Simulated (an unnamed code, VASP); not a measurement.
## Two plane-wave programs on Mo

Contents of POSCAR:

```
Mo
1.0
   -1.6966800000      1.6966800000      1.5710000000
    1.6966800000     -1.6966800000      1.5710000000
    1.6966800000      1.6966800000     -1.5710000000
Mo
1
Direct
    0.0000000000      0.0000000000      0.0000000000
```

File INCAR.step1:

```
SYSTEM = Mo
ALGO = Normal
EDIFF = 1E-4
ENCUT = 520
GGA = PE
ISMEAR = 0
LASPH = .TRUE.
LCHARG = .FALSE.
LREAL = .FALSE.
LWAVE = .TRUE.
NBANDS = 13
NELM = 60
PREC = Accurate
SIGMA = 0.15
```

The input INCAR.step2:

```
SYSTEM = Mo
ALGO = Normal
EDIFF = 1E-6
ENCUT = 520
ISIF = 2
ISMEAR = 0
ISTART = 1
LASPH = .TRUE.
LCHARG = .FALSE.
LMIXTAU = .TRUE.
LREAL = .FALSE.
LWAVE = .FALSE.
METAGGA = R2SCAN
NBANDS = 13
NELM = 60
PREC = Accurate
SIGMA = 0.15
```

Contents of KPOINTS:

```
k-points
0
G
  22 22 22
  0 0 0
```

Input for the unnamed code:

```yaml
crystal:
  lattice:
    - [-1.69668, 1.69668, 1.571]
    - [1.69668, -1.69668, 1.571]
    - [1.69668, 1.69668, -1.571]
  atoms:
    - { symbol: Mo, position: [0.0, 0.0, 0.0] }
basis:
  ecutwfc: 500
kpoints:
  mp_grid: { grid: [22, 22, 22] }
hamiltonian:
  xc: r2scan
scf:
  occupations: { method: gaussian, width: 0.15 }
output:
  forces: true
  stress: true
  eigenvalues: true
```

Change from the starting cell: strain +0.080 along x and y, +0.000 along z, atoms carried along.

Alike in both runs: task single point; functional r2SCAN; k mesh 22 × 22 × 22; occupations gaussian, width 0.15 eV; no spin polarisation.

|  | VASP | unnamed code |
| --- | --- | --- |
| version | VASP 6.6.1 | unnamed code |
| potentials or method | VASP PAW PBE potentials, release 64 (Mo_sv) | scalar-relativistic, plane waves, PAW |
| plane-wave cutoff (eV) | 520 | 500 |
| valence electrons in the cell | 14 | 14 |

VASP gave:

```
gap on the k mesh at the Fermi level (eV)                     : none
pressure (GPa)                                                : -27.8
traceless stress, the component that is largest in VASP (GPa) : 11.99
```

Problem. Estimate the unnamed code's values.

Solution. gap on the k mesh at the Fermi level (eV): none; pressure (GPa): -28.4; traceless stress, the component that is largest in VASP (GPa): 11.98.

VASP's potentials were made for PBE, not for r2SCAN. A gap of «none» marks a metal or a gap that the smearing closes.

Run times:

|  | unnamed code | VASP |
| --- | --- | --- |
| wall time | 21 s | not given |
| run on | 1 thread | 1 core |
| processor | Arm Neoverse V1 | Intel Xeon 6975P-C (Granite Rapids) |
| launch command | `dft run input.yaml --threads 1 --pin off --max-ram 2560MiB --backend cpu --events-out ev --progress --plain --runs-dir out` | `mpirun -np 1 vasp_std > vasp.out` |

Each run was timed once on a host shared with other jobs, which can slow it. A time includes anything else that the run computed. The unnamed code was a development build.
